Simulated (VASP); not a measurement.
Si62P (a cell with a defect): single point with PBE

Si62P (a cell with a defect):

```
CELL_PARAMETERS angstrom
10.86000 0.00000 0.00000
0.00000 10.86000 0.00000
0.00000 0.00000 10.86000
ATOMIC_POSITIONS crystal
Si 0.50298 0.99970 0.00126
Si 0.63347 0.12371 0.12390
Si 0.75503 0.26270 0.00703
Si 0.88725 0.38291 0.13500
Si 0.75184 0.99432 0.25405
Si 0.87632 0.12277 0.37394
Si 0.99585 0.99905 0.00005
Si 0.13060 0.11914 0.11911
Si 0.25598 0.24805 0.99531
Si 0.38141 0.37293 0.12316
Si 0.50593 0.50794 0.00971
Si 0.64646 0.62104 0.14877
Si 0.75335 0.74445 0.00519
Si 0.87896 0.86853 0.12969
Si 0.24814 0.99479 0.25132
Si 0.37137 0.13142 0.37192
Si 0.50924 0.25080 0.24804
Si 0.63908 0.37858 0.37484
Si 0.80043 0.51067 0.29071
Si 0.48543 0.00562 0.50586
Si 0.61659 0.12517 0.63111
Si 0.74698 0.24118 0.50271
Si 0.87081 0.37266 0.62106
Si 0.74262 0.00596 0.76177
Si 0.87434 0.13293 0.87867
Si 0.00805 0.49499 0.99347
Si 0.13563 0.62223 0.11202
Si 0.25684 0.75700 0.99445
Si 0.38148 0.87509 0.12967
Si 0.00650 0.24203 0.24559
Si 0.11816 0.37900 0.36846
Si 0.25242 0.49679 0.24392
Si 0.37484 0.62160 0.37224
Si 0.50686 0.74919 0.25765
Si 0.61887 0.88281 0.38813
Si 0.99736 0.99175 0.49452
Si 0.12617 0.12141 0.61503
Si 0.24808 0.25894 0.49642
Si 0.37527 0.38300 0.62324
Si 0.50629 0.50121 0.49452
Si 0.62944 0.63202 0.61996
Si 0.86496 0.88378 0.63170
Si 0.24659 0.99969 0.74827
Si 0.37811 0.12223 0.87174
Si 0.49787 0.25820 0.75345
Si 0.62486 0.38343 0.87964
Si 0.75148 0.50180 0.74729
Si 0.87698 0.62175 0.87568
Si 0.99503 0.72372 0.24128
Si 0.11466 0.86056 0.36507
Si 0.96252 0.49679 0.46606
Si 0.10070 0.62058 0.60484
Si 0.24245 0.74258 0.49418
Si 0.36527 0.86965 0.62436
Si 0.00133 0.24601 0.74180
Si 0.12847 0.36935 0.86603
Si 0.24060 0.50481 0.74034
Si 0.37547 0.62601 0.87134
Si 0.49975 0.74914 0.74617
Si 0.62378 0.86867 0.88002
Si 0.99303 0.74939 0.74515
Si 0.11999 0.87561 0.87195
P 0.74759 0.76435 0.50489
```

| Quantity | Value |
| --- | --- |
| Program | VASP 6.6.1 |
| Task | single point |
| Functional | PBE |
| Potentials or basis | VASP PAW PBE potentials, release 64 (Si, P) |
| Cutoff | 520 eV |
| k mesh | 1 × 1 × 1 |
| Occupations | gaussian, width 0.02 eV |
| Spin | no spin polarisation |

| Property | Result |
| --- | --- |
| Largest force | 0.202 eV/Å |

Forces in eV/Å, atoms in the order of the input:
```
Si  -0.018  0.007 -0.010
Si  -0.075  0.020  0.026
Si  -0.036 -0.071 -0.040
Si  -0.042 -0.058 -0.054
Si   0.001  0.049 -0.041
Si  -0.005  0.009  0.007
Si   0.036 -0.008 -0.048
Si  -0.019  0.008  0.001
Si  -0.030  0.029  0.030
Si  -0.045  0.033  0.017
Si   0.001 -0.053 -0.049
Si  -0.070  0.015 -0.053
Si  -0.018  0.046 -0.019
Si  -0.003  0.080 -0.040
Si   0.028  0.023  0.006
Si   0.056 -0.046  0.024
Si  -0.050  0.037  0.028
Si  -0.054  0.008  0.038
Si  -0.107 -0.049 -0.153
Si   0.111 -0.080 -0.044
Si   0.042 -0.036 -0.034
Si   0.004  0.056  0.000
Si   0.025  0.044 -0.005
Si   0.035 -0.055 -0.072
Si   0.022 -0.040 -0.036
Si  -0.052  0.050  0.045
Si  -0.116  0.031  0.127
Si  -0.043 -0.053  0.035
Si  -0.032 -0.008 -0.035
Si  -0.019  0.017  0.018
Si   0.063 -0.061  0.020
Si  -0.019  0.038  0.053
Si   0.013  0.018  0.016
Si  -0.019  0.002 -0.044
Si   0.084 -0.073 -0.074
Si   0.013  0.047  0.033
Si  -0.032  0.018  0.075
Si   0.019 -0.067  0.034
Si   0.014 -0.032  0.014
Si  -0.037  0.016  0.044
Si  -0.007  0.022  0.015
Si   0.004 -0.069 -0.068
Si   0.024 -0.008  0.002
Si  -0.029  0.017  0.018
Si   0.015 -0.064 -0.024
Si   0.002 -0.040 -0.052
Si  -0.001  0.014  0.002
Si  -0.006  0.022 -0.010
Si  -0.054  0.127  0.095
Si   0.049  0.107  0.051
Si   0.116 -0.023  0.035
Si   0.070 -0.004  0.050
Si   0.014  0.048  0.024
Si   0.056  0.026 -0.010
Si  -0.019  0.055  0.038
Si  -0.024  0.041  0.058
Si   0.032 -0.021  0.030
Si  -0.003 -0.027  0.036
Si  -0.031  0.023  0.039
Si   0.006  0.027 -0.028
Si   0.031 -0.016 -0.021
Si   0.032 -0.028 -0.013
P    0.097 -0.141 -0.107
```

Levels at points of the mesh, in eV from the Fermi level:
```
           k point  band 124  band 125  band 126  band 127  band 128  band 129  band 130  band 131
(0.00, 0.00, 0.00)     -0.85     -0.70     -0.45     -0.11      0.13      0.16      0.23      0.28
```

It took 7.8 min on 1 thread of Oxide Virtual Turin-like Processor, on a shared host, peak memory 1.1 GiB.

Caveat: the k points lie up to 0.58 Å⁻¹ apart; the cell carries a net charge on a neutralising background, which shifts energy and pressure; the cell is charged against a uniform background, so pressure and absolute levels hang on convention.
